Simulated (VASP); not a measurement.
Runs of VASP 6.6.1 on MgO2. The structure is that of space group C2/m (No. 12), or close to it. The cells are those of the table. 

| cell | gap on the mesh (eV) | pressure (GPa) | largest force (eV/Å) |
| --- | --- | --- | --- |
| a = 3.210, b = 3.210, c = 10.844 Å, angles 77.2, 77.2, 60.0°, 9 atoms | none | -5.6 | 1.15 |
| a = 3.210, b = 3.210, c = 10.492 Å, angles 87.8, 87.8, 60.0°, 9 atoms | 2.66 | (b) | 1.27 |
| a = 3.210, b = 3.210, c = 11.460 Å, angles 69.5, 69.5, 60.0°, 9 atoms | 1.56 | -8.3 | 2.99 |
| a = 3.210, b = 3.210, c = 10.523 Å, angles 85.6, 85.6, 60.0°, 9 atoms | (a) | -8.4 | 2.63 |

Alike in all rows: task single point; level r2SCAN; potentials or basis VASP PAW PBE potentials, release 64 (Mg, O); no spin polarisation; k mesh 8 × 8 × 2; cutoff (eV) 660; smearing gaussian 0.05 eV.

Q: Fill in the values left out.

A: (a) 1.60; (b) -7.3.

Caveats: the PAW data sets were made with another functional, which shifts forces and pressure a little; the cell stands under tension (at least some runs); semilocal functionals underestimate gaps, and a narrow one can read as zero (at least some runs); the stress differs along the axes, from -10 to -4 GPa (at least some runs); the stress differs along the axes, from -12 to -6 GPa (at least some runs); the stress differs along the axes, from -14 to -2 GPa (at least some runs).

A k mesh can miss the band edges.

A gap of «none» marks levels without a gap at the run's occupations.

Run times: 4 timed runs behind this (r2SCAN single point; inputs of 9 atoms) took 13 to 16 min of wall time each, on one MPI rank of virtual AMD Turin. Launch command: `mpirun -np 1 vasp_std > vasp.out`. The hosts were shared with other jobs.
